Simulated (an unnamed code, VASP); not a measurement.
# Two plane-wave programs on SiO2

The input INCAR:

```
SYSTEM = SiO2
ALGO = Normal
EDIFF = 1E-7
EDIFFG = -0.01
ENCUT = 600
GGA = PE
IBRION = 2
ISIF = 3
ISMEAR = 0
LASPH = .TRUE.
LCHARG = .FALSE.
LREAL = .FALSE.
LWAVE = .FALSE.
NELM = 60
NSW = 100
PREC = Accurate
SIGMA = 0.02
```

File KPOINTS:

```
k-points
0
G
  6 6 6
  0 0 0
```

The input POSCAR:

```
SiO2
1.0
   -2.5137467048      2.5137467048      3.6894593404
    2.5137467048     -2.5137467048      3.6894593404
    2.5137467048      2.5137467048     -3.6894593404
Si O
2 4
Direct
    0.0000000000      0.0000000000      0.0000000000
    0.7500000000      0.2500000000      0.5000000000
    0.9668890694      0.6250000000      0.8418890694
    0.3750000000      0.2168890694      0.3418890694
    0.7831109306      0.1250000000      0.1581109306
    0.8750000000      0.0331109306      0.6581109306
```

Input for the unnamed code:

```yaml
crystal:
  lattice:
    - [-2.5137467048, 2.5137467048, 3.6894593404]
    - [2.5137467048, -2.5137467048, 3.6894593404]
    - [2.5137467048, 2.5137467048, -3.6894593404]
  atoms:
    - { symbol: Si, position: [0.0, 0.0, 0.0] }
    - { symbol: Si, position: [0.75, 0.25, 0.5] }
    - { symbol: O, position: [0.9668890694, 0.625, 0.8418890694] }
    - { symbol: O, position: [0.375, 0.2168890694, 0.3418890694] }
    - { symbol: O, position: [0.7831109306, 0.125, 0.1581109306] }
    - { symbol: O, position: [0.875, 0.0331109306, 0.6581109306] }
basis:
  ecutwfc: 420
kpoints:
  mp_grid: { grid: [6, 6, 6] }
hamiltonian:
  xc: pbe
scf:
  occupations: { method: gaussian, width: 0.02 }
output:
  forces: true
  stress: true
  eigenvalues: true
  write_density: true
  write_potential: true
  elf: true
  volumetric_format: npy
relax:
  adjacent_minimum: "off"
  f_tol: 0.01
  max_steps: 80
  cell: { stress_tol: 0.05 }
```

Alike in both runs: task relaxation of cell and atoms; functional PBE; k mesh 6 × 6 × 6; occupations gaussian, width 0.02 eV; no spin polarisation.

```csv
,VASP,unnamed code
version,VASP 6.6.1,unnamed code
potentials or method,"VASP PAW PBE potentials, release 64 (Si, O)","scalar-relativistic, plane waves, PAW"
plane-wave cutoff (eV),600,420
valence electrons in the cell,32,32
```

The unnamed code gave:

* gap on the k mesh at the Fermi level, each at its own relaxed structure (eV): 5.73
* relaxed volume (Å³/atom): 15.54
* relaxed length of the cell vector where the two differ most in proportion (Å): 5.123

**Question.** Estimate VASP's values.

**Answer.** gap on the k mesh at the Fermi level, each at its own relaxed structure (eV): 5.74; relaxed volume (Å³/atom): 15.53; relaxed length of the cell vector where the two differ most in proportion (Å): 5.122.

Time and hardware:

- unnamed code: 33 s of wall time on 1 thread of an AMD EPYC (Zen 3), started by `dft run input.yaml --threads 1 --pin off --max-ram 2560MiB --backend cpu --events-out ev --progress --plain --runs-dir out`.

Each time is that of a single run on a host shared with other jobs, which can slow it. The unnamed code's time covers its whole relaxation, of 2 steps. The unnamed code was a development build. These times show the scale of the cost.
